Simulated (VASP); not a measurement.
The system is SnS.

```
Sn S
1.0
    11.44550    0.00000    0.00000
     0.00000    4.02328    0.00000
     0.00000    0.00000    4.45420
Sn S
4 4
Direct
  0.12154 0.25000 0.13001
  0.37846 0.75000 0.63001
  0.62154 0.25000 0.36999
  0.87846 0.75000 0.86999
  0.84990 0.25000 0.47744
  0.65010 0.75000 0.97744
  0.34990 0.25000 0.02256
  0.15010 0.75000 0.52256
```

```yaml
Program: VASP 6.6.1
Task: relaxation of cell and atoms
Functional: PBE
Dispersion: D3(BJ)
Potentials_or_basis: VASP PAW PBE potentials, release 64 (Sn_d, S)
Cutoff: 500 eV
k_mesh: 4 × 8 × 6
Occupations: gaussian, width 0.02 eV
Spin: no spin polarisation
```

At the start: pressure -2.0 GPa; volume 25.64 Å³/atom.

Q: Where does the relaxation end?

A: Over 27 steps the energy falls by 14.1 meV/atom and the volume is 23.70 Å³/atom (-7.5 %); space group Pnma (No. 62, to 0.1 Å) before and after.

The path:
```csv
step,energy change (eV),largest force (eV/Å),pressure (GPa),volume (Å³)
1,0.0000,0.0058,-1.99,205.11
2,-0.0509,0.3329,0.37,195.82
3,-0.0523,0.2852,0.00,197.08
4,-0.0721,0.2290,0.05,195.35
5,-0.1014,0.0520,0.32,190.23
6,-0.1016,0.0401,0.36,189.70
7,-0.1054,0.0725,-0.45,191.55
8,-0.1062,0.0429,-0.22,191.00
9,-0.1093,0.0306,-0.03,190.34
10,-0.1095,0.0328,0.03,190.12
11,-0.1101,0.0303,-0.02,190.14
12,-0.1102,0.0280,-0.01,190.14
13,-0.1104,0.0254,-0.01,190.07
14,-0.1109,0.0184,0.01,189.84
15,-0.1113,0.0239,0.04,189.39
16,-0.1115,0.0240,-0.02,189.62
17,-0.1116,0.0250,-0.06,189.77
18,-0.1118,0.0181,-0.02,189.71
19,-0.1119,0.0175,0.03,189.63
20,-0.1119,0.0224,0.05,189.60
21,-0.1121,0.0159,0.00,189.75
22,-0.1121,0.0114,-0.04,189.87
23,-0.1123,0.0090,-0.02,189.82
24,-0.1124,0.0104,-0.01,189.74
25,-0.1124,0.0120,-0.01,189.72
26,-0.1125,0.0065,0.00,189.66
27,-0.1125,0.0043,0.00,189.63
```

Final structure:
```
Sn S
1.0
    11.15732    0.00000    0.00000
     0.00000    3.99697    0.00000
     0.00000    0.00000    4.25221
Sn S
4 4
Direct
  0.11848 0.25000 0.11031
  0.38152 0.75000 0.61031
  0.61848 0.25000 0.38969
  0.88152 0.75000 0.88969
  0.85289 0.25000 0.47460
  0.64711 0.75000 0.97460
  0.35289 0.25000 0.02540
  0.14711 0.75000 0.52540
```

Time and hardware: a run of the PBE+D3(BJ) cell relaxation behind this (8 atoms in its input) took 21 min on 4 MPI ranks of AMD EPYC 9R14 (Zen 4). Command: `mpirun -np 4 vasp_std > vasp.out`. The host was shared with other jobs.
